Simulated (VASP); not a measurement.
# PtS2 in VASP: settings compared

The runs below take PtS2 through single point, relaxation of cell and atoms, with PBE, r2SCAN.

Everything below comes from runs of VASP 6.6.1. Logs are shortened: lines on timing, memory, paths and dates and some standing lists are left out, and cuts for length are marked.

### 1 The cell of the first run

The cell holds a slab with vacuum, 3 atoms: a = 3.575 Å, b = 3.575 Å, c = 29.685 Å, α = 90.00°, β = 90.00°, γ = 120.00°.

### 2 Single point, PBE

INCAR

```
PREC = Accurate
ENCUT = 520
EDIFF = 1E-6
ISMEAR = -1
SIGMA = 0.02
LREAL = F
LASPH = T
NELM = 100
ALGO = Normal
ISIF = 2
LWAVE = F
LCHARG = F
LDIPOL = T
IDIPOL = 3
DIPOL = 0.5 0.5 0.303
GGA = PE
NBANDS = 18
```

KPOINTS

```
Automatic mesh
0
Gamma
  12 12 1
```

POSCAR

```
PtS2
1.0
    3.5754545132      0.0000000000      0.0000000000
   -1.7877272566      3.0964344385      0.0000000000
    0.0000000000      0.0000000000     29.6849614792
Pt S
1 2
Direct
    0.0000000000      0.0000000000      0.3031838194
    0.3333333333      0.6666666667      0.3445564018
    0.6666666667      0.3333333333      0.2618112370
```

Potentials or basis: VASP PAW PBE potentials, release 64 (Pt, S).

On the command line:

```bash
cat potpaw_PBE.64/Pt/POTCAR potpaw_PBE.64/S/POTCAR > POTCAR
mpirun -np 1 vasp_std > vasp.out
```

OUTCAR:

```text
PREC = Accurate
   ENCUT = 520
   EDIFF = 1E-6
   ISMEAR = -1
   LREAL = F
   LASPH = T
   NELM = 100
   ISIF = 2
   GGA = PE

 ion  position               nearest neighbor table
   1  0.000  0.000  0.303-   3 2.40   2 2.40   3 2.40   2 2.40   3 2.40   2 2.40
   2  0.333  0.667  0.345-   1 2.40   1 2.40   1 2.40
   3  0.667  0.333  0.262-   1 2.40   1 2.40   1 2.40

  LATTYP: Found a hexagonal cell.
 ALAT       =     3.5754545132
 C/A-ratio  =     8.3024301860

  Lattice vectors:

 A1 = (   3.5754545132,   0.0000000000,   0.0000000000)
 A2 = (  -1.7877272566,   3.0964344385,   0.0000000000)
 A3 = (   0.0000000000,   0.0000000000,  29.6849614792)

Analysis of symmetry for initial positions (statically):
=====================================================================
 Subroutine PRICEL returns:
 Original cell was already a primitive cell.

 Routine SETGRP: Setting up the symmetry group for a
 hexagonal supercell.

 Subroutine GETGRP returns: Found 12 space group operations
 (whereof  6 operations were pure point group operations)
 out of a pool of 24 trial point group operations.

The static configuration has the point symmetry C_3v.
 The point group associated with its full space group is D_3d.

Analysis of symmetry for dynamics (positions and initial velocities):
=====================================================================
 Subroutine PRICEL returns:
 Original cell was already a primitive cell.

 Routine SETGRP: Setting up the symmetry group for a
 hexagonal supercell.

 Subroutine GETGRP returns: Found 12 space group operations
 (whereof  6 operations were pure point group operations)
 out of a pool of 24 trial point group operations.

The dynamic configuration has the point symmetry C_3v.
 The point group associated with its full space group is D_3d.

 Subroutine INISYM returns: Found 12 space group operations
 (whereof  6 operations are pure point group operations),
 and found     1 'primitive' translations

----------------------------------------------------------------------------------------

                                     Primitive cell

  volume of cell :     328.6470

  direct lattice vectors                    reciprocal lattice vectors
     3.575454513  0.000000000  0.000000000     0.279684722  0.161476049  0.000000000
    -1.787727257  3.096434439  0.000000000     0.000000000  0.322952099  0.000000000
     0.000000000  0.000000000 29.684961479     0.000000000  0.000000000  0.033687091

  length of vectors
     3.575454513  3.575454513 29.684961479     0.322952099  0.322952099  0.033687091

  position of ions in fractional coordinates (direct lattice)
     0.000000000  0.000000000  0.303183819
     0.333333333  0.666666667  0.344556402
     0.666666667  0.333333333  0.261811237

  ion indices of the primitive-cell ions
   primitive index   ion index
                 1           1
                 2           2
                 3           3

----------------------------------------------------------------------------------------

 KPOINTS: Automatic mesh

Automatic generation of k-mesh.
 Grid dimensions read from file:
 generate k-points for:   12   12    1

 Generating k-lattice:

  Cartesian coordinates                     Fractional coordinates (reciprocal lattice)
     0.023307060  0.013456337  0.000000000     0.083333333 -0.000000000  0.000000000
     0.000000000  0.026912675  0.000000000     0.000000000  0.083333333  0.000000000
     0.000000000  0.000000000  0.033687091     0.000000000  0.000000000  1.000000000

  Length of vectors
     0.026912675  0.026912675  0.033687091

  Shift w.r.t. Gamma in fractional coordinates (k-lattice)
     0.000000000  0.000000000  0.000000000

 Subroutine IBZKPT returns following result:
 ===========================================

 Found     19 irreducible k-points:

 Following reciprocal coordinates:
            Coordinates               Weight
  0.000000  0.000000  0.000000      1.000000
  0.083333  0.000000  0.000000      6.000000
  0.166667  0.000000  0.000000      6.000000
  0.250000 -0.000000  0.000000      6.000000
  0.333333 -0.000000  0.000000      6.000000
  0.416667  0.000000  0.000000      6.000000
[... 11 lines left out ...]
  0.333333  0.250000  0.000000     12.000000
  0.333333  0.333333  0.000000      2.000000
   k-points           NKPTS =     19   k-points in BZ     NKDIM =     19   number of bands    NBANDS=     18
   number of dos      NEDOS =    301   number of ions     NIONS =      3
   total plane-waves  NPLWV = 175616
   dimension x,y,z NGX =    28 NGY =   28 NGZ =  224
   dimension x,y,z NGXF=    56 NGYF=   56 NGZF=  448
   ions per type =               1   2
   NGX,Y,Z   is equivalent  to a cutoff of  13.02, 13.02, 12.54 a.u.
   NGXF,Y,Z  is equivalent  to a cutoff of  26.04, 26.04, 25.09 a.u.
 SYSTEM =  unknown system
   PREC   = accura    normal or accurate (medium, high low for compatibility)
   ISTART =      0    job   : 0-new  1-cont  2-samecut
   ICHARG =      2    charge: 1-file 2-atom 10-const
   ISPIN  =      1    spin polarized calculation?
   LNONCOLLINEAR =      F non collinear calculations
   LSORBIT =      F    spin-orbit coupling
   LASPH  =      T    aspherical Exc in radial PAW
   ENCUT  =  520.0 eV  38.22 Ry    6.18 a.u.   6.65  6.65 55.19*2*pi/ulx,y,z
   NELM   =    100;   NELMIN=  2; NELMDL= -5     # of ELM steps
   EDIFF  = 0.1E-05   stopping-criterion for ELM
   LREAL  =      F    real-space projection
   EDIFFG = 0.1E-04   stopping-criterion for IOM
   NSW    =      0    number of steps for IOM
   IBRION =     -1    ionic relax: 0-MD 1-quasi-New 2-CG
   NFREE  =      0    steps in history (QN), initial steepest desc. (CG)
   ISIF   =      2    stress and relaxation
   ISYM   =      2    0-nonsym 1-usesym 2-fastsym
   POTIM  = 0.5000    time-step for ionic-motion
   TEBEG  =    0.0;   TEEND  =   0.0 temperature during run
   PSTRESS=    0.0 pullay stress
   NELECT =      22.0000    total number of electrons
   NUPDOWN=      -1.0000    fix difference up-down
   EMIN   =  10.00;   EMAX   =-10.00  energy-range for DOS
   EFERMI =   0.00;   METHOD = LEGACY
   ISMEAR =    -1;   SIGMA  =   0.02  broadening in eV -4-tet -1-fermi 0-gaus
   EFERMI_NEDOS =   21; number of points for ismear=-14 and -15
   IALGO  =     38    algorithm
   IMIX   =      4    mixing-type and parameters
     AMIX     =   0.40;   BMIX     =  1.00
     AMIX_MAG =   1.60;   BMIX_MAG =  1.00
  volume/ion in A,a.u.               =     109.55       739.27
  Fermi-wavevector in a.u.,A,eV,Ry     =   0.664721  1.256140  6.011783  0.441854
  Thomas-Fermi vector in A             =   1.738495
   LORBIT       =      0    0 simple, 1 ext, 2 COOP (PROOUT), +10 PAW based schemes
   GGA     = PE    functional components
   LHFCALC =     F    Hartree Fock is set to
   AEXX    =    0.0000 exact exchange contribution
   IVDW    =     0    specifies the selected vdW correction
   LEPSILON=     F    determine dielectric tensor
   LRPA    =     F    only Hartree local field effects (RPA)
 non-spin polarized calculation
  energy-cutoff  :      520.00
  volume of cell :      328.65
 maximum number of plane-waves:      8979
 NGX is ok and might be reduce to    28
   NGX = 13   NGY = 13   NGZ =111

 dipolmoment           0.000000      0.000000     -0.000000 electrons x Angstroem

 number of electron      21.9999998 magnetization

 dipolmoment           0.000000      0.000000      0.000007 electrons x Angstroem

 Free energy of the ion-electron system (eV)
  ---------------------------------------------------
  ext. energy  EPLUGINS =         0.00000000
  ---------------------------------------------------
  free energy    TOTEN  =       -15.45842197 eV

  energy without entropy =      -15.45842197  energy(sigma->0) =      -15.45842197

 E-fermi :  -3.8723     XC(G=0):  -2.2332

 val. band max:       -4.3081127726   @ k =   0.1667   0.1667   0.0000
 cond. band min:      -2.5345156412   @ k =   0.2500  -0.0000   0.0000
 fundamental gap:      1.7735971314
 Fermi energy:        -3.8723056157

 k-point     1 :       0.0000    0.0000    0.0000
  band No.  band energies     occupation
      1     -18.2611      2.00000
      2     -16.0588      2.00000
      3      -9.8117      2.00000
      4      -9.8117      2.00000
      5      -9.4477      2.00000
      6      -7.1370      2.00000
[... 10 lines left out ...]
     17       2.0084      0.00000
     18       2.3677      0.00000

 k-point     2 :       0.0833    0.0000    0.0000
  band No.  band energies     occupation
      1     -18.1763      2.00000
      2     -16.0792      2.00000
      3      -9.8003      2.00000
      4      -9.7577      2.00000
      5      -9.3705      2.00000
      6      -7.2684      2.00000
[... 10 lines left out ...]
     17       2.2288      0.00000
     18       2.5010      0.00000

 k-point     3 :       0.1667    0.0000    0.0000
  band No.  band energies     occupation
      1     -17.9324      2.00000
      2     -16.1354      2.00000
      3      -9.7511      2.00000
      4      -9.6125      2.00000
      5      -9.1539      2.00000
      6      -7.7022      2.00000
[... 10 lines left out ...]
     17       2.6006      0.00000
     18       2.7446      0.00000

 k-point     4 :       0.2500   -0.0000    0.0000
  band No.  band energies     occupation
      1     -17.5642      2.00000
      2     -16.2121      2.00000
      3      -9.6697      2.00000
      4      -9.4308      2.00000
      5      -8.9153      2.00000
      6      -8.2742      2.00000
[... 270 lines left out ...]
      4      -9.3405      2.00000
      5      -8.8392      2.00000
      6      -7.9968      2.00000
[... 10 lines left out ...]
     17       4.9655      0.00000
     18       5.0219      0.00000

 k-point    18 :       0.3333    0.2500    0.0000
  band No.  band energies     occupation
      1     -16.4612      2.00000
      2     -16.3755      2.00000
      3      -9.9316      2.00000
      4      -9.3718      2.00000
      5      -8.9256      2.00000
      6      -7.8090      2.00000
[... 10 lines left out ...]
     17       5.0216      0.00000
     18       5.4675      0.00000

 k-point    19 :       0.3333    0.3333    0.0000
  band No.  band energies     occupation
      1     -16.3852      2.00000
      2     -16.3852      2.00000
      3      -9.6236      2.00000
      4      -9.3865      2.00000
      5      -9.3865      2.00000
      6      -7.7175      2.00000
[... 10 lines left out ...]
     17       5.0910      0.00000
     18       5.1316      0.00000

------------------------ aborting loop because EDIFF is reached ----------------------------------------

 vacuum level on the upper side and lower side of the slab       (xc-potential included)        -0.006        -0.006

  FORCE on cell =-STRESS in cart. coord.  units (eV):
  Direction    XX          YY          ZZ          XY          YZ          ZX
  --------------------------------------------------------------------------------------
  -------------------------------------------------------------------------------------
  Total       -0.1820341     -0.1820341     -0.1181366      0.0000000      0.0000000      0.0000000
  in kB       -0.8874294     -0.8874294     -0.5759244      0.0000000      0.0000000      0.0000000
  external PRESSURE =      -0.7835944 kB  Pullay stress =       0.0000000 kB

 VOLUME and BASIS-vectors are now :
 -----------------------------------------------------------------------------
  energy-cutoff  :      520.00
  volume of cell :      328.65
      direct lattice vectors                 reciprocal lattice vectors
     3.575454513  0.000000000  0.000000000     0.279684722  0.161476049  0.000000000
    -1.787727257  3.096434439  0.000000000     0.000000000  0.322952099  0.000000000
     0.000000000  0.000000000 29.684961479     0.000000000  0.000000000  0.033687091

 POSITION                                       TOTAL-FORCE (eV/Angst)
 -----------------------------------------------------------------------------------
      0.00000      0.00000      9.00000        -0.000000      0.000000     -0.000000
     -0.00000      2.06429     10.22814         0.000000     -0.000000     -0.036308
      1.78773      1.03214      7.77186        -0.000000      0.000000      0.036308
 -----------------------------------------------------------------------------------
    total drift:                                0.000000      0.000000      0.000097

  FREE ENERGIE OF THE ION-ELECTRON SYSTEM (eV)
  ---------------------------------------------------
  free  energy   TOTEN  =       -15.4584219722 eV

  energy  without entropy=      -15.4584219722  energy(sigma->0) =      -15.45842197

 vacuum level on the upper side and lower side of the slab         2.031         2.031
```

Wall time 100 s (1 thread of Intel Xeon 6975P-C (Granite Rapids), shared host); peak memory 0.47 GiB.

What came out:

| Quantity | Value |
| --- | --- |
| Free energy | -15.4584 eV |
| Largest force | 0.036 eV/Å |
| Band gap on the k mesh | 1.77 eV (least direct gap 1.92 eV) |

Forces in eV/Å, atoms in the order of the input:
```
Pt   0.000  0.000  0.000
S    0.000  0.000 -0.036
S    0.000  0.000  0.036
```

Caveat: spin-orbit coupling is left out, which moves the levels of the heavy elements.

[end of part 1 of 2]
